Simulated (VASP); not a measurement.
# SrTiO3: single point with PBEsol

The system is SrTiO3.

```
Sr Ti O
1.0
    -3.89114    3.89114   -3.89114
     7.78228    3.89114    0.00000
     0.00000   -7.78228   -3.89114
Sr Ti O
7 7 21
Direct
  0.86019 0.42672 0.14603
  0.14594 0.56955 0.86030
  0.57449 0.28383 0.43172
  0.43156 0.71242 0.57458
  0.71735 0.85527 0.28886
  0.00306 0.99818 0.00319
  0.28875 0.14100 0.71744
  0.07522 0.28336 0.43273
  0.36097 0.42622 0.14702
  0.78953 0.14051 0.71845
  0.64666 0.56906 0.86128
  0.93235 0.71195 0.57562
  0.21809 0.85477 0.28987
  0.50379 0.99763 0.00416
  0.21279 0.35805 0.28342
  0.49847 0.50073 0.99759
  0.92705 0.21507 0.56906
  0.78409 0.64373 0.71191
  0.06992 0.78646 0.42618
  0.35563 0.92944 0.14053
  0.64128 0.07220 0.85474
  0.35637 0.42979 0.64065
  0.64211 0.57265 0.35490
  0.07064 0.28692 0.92637
  0.92783 0.71547 0.06918
  0.21352 0.85831 0.78349
  0.49924 0.00119 0.49777
  0.78498 0.14414 0.21205
  0.14167 0.07198 0.35436
  0.42735 0.21483 0.06867
  0.85609 0.92917 0.64010
  0.71316 0.35770 0.78289
  0.99879 0.50055 0.49731
  0.28461 0.64344 0.21147
  0.57029 0.78628 0.92592
```

| Quantity | Value |
| --- | --- |
| Program | VASP 6.6.1 |
| Task | single point |
| Functional | PBEsol |
| Potentials or basis | VASP PAW PBE potentials, release 64 (Sr_sv, Ti_sv, O) |
| Cutoff | 520 eV |
| k mesh | 3 × 3 × 3 |
| Occupations | gaussian, width 0.02 eV |
| Spin | no spin polarisation |

```
Pressure               : 1.0 GPa
Largest force          : 0.038 eV/Å
Band gap on the k mesh : 1.99 eV
```

Forces in eV/Å, atoms in the order of the input:
```
Sr   0.003  0.004  0.004
Sr   0.004  0.004  0.004
Sr   0.004  0.005  0.006
Sr   0.004  0.005  0.004
Sr   0.004  0.004  0.004
Sr   0.003  0.004  0.004
Sr   0.004  0.005  0.004
Ti   0.018  0.019  0.011
Ti   0.017  0.022  0.016
Ti   0.019  0.021  0.025
Ti   0.029  0.014  0.020
Ti   0.018  0.025  0.012
Ti   0.011  0.027  0.019
Ti   0.020  0.013  0.022
O    0.000 -0.023 -0.001
O   -0.001 -0.019  0.000
O   -0.001 -0.021 -0.002
O   -0.002 -0.019 -0.004
O   -0.002 -0.021 -0.001
O   -0.002 -0.022  0.001
O   -0.001 -0.021 -0.001
O   -0.002 -0.002 -0.019
O    0.000 -0.003 -0.022
O   -0.003 -0.002 -0.020
O   -0.002 -0.001 -0.020
O    0.001 -0.003 -0.020
O   -0.001  0.000 -0.021
O   -0.002 -0.003 -0.021
O   -0.020 -0.002 -0.001
O   -0.022  0.000 -0.002
O   -0.019 -0.004  0.000
O   -0.020 -0.005 -0.001
O   -0.018  0.000  0.000
O   -0.020 -0.002 -0.002
O   -0.021  0.000  0.000
```

Stress tensor (GPa, compression positive):
```
1.03 0.06 0.06
0.06 1.04 0.07
0.06 0.07 1.05
```

Levels at points of the mesh, in eV from the valence-band top:
| k point | band 138 | band 139 | band 140 | band 141 | band 142 | band 143 |
| --- | --- | --- | --- | --- | --- | --- |
| (0.00, 0.00, 0.00) | -0.38 | -0.34 | -0.34 | 1.99 | 1.99 | 2.04 |

It took 28 min on 4 MPI ranks on Oxide Virtual Turin-like Processor (shared host), peak memory 0.93 GiB a rank.

Caveat: the PAW data sets were made with another functional, which shifts forces and pressure a little. A k mesh can miss the band edges.
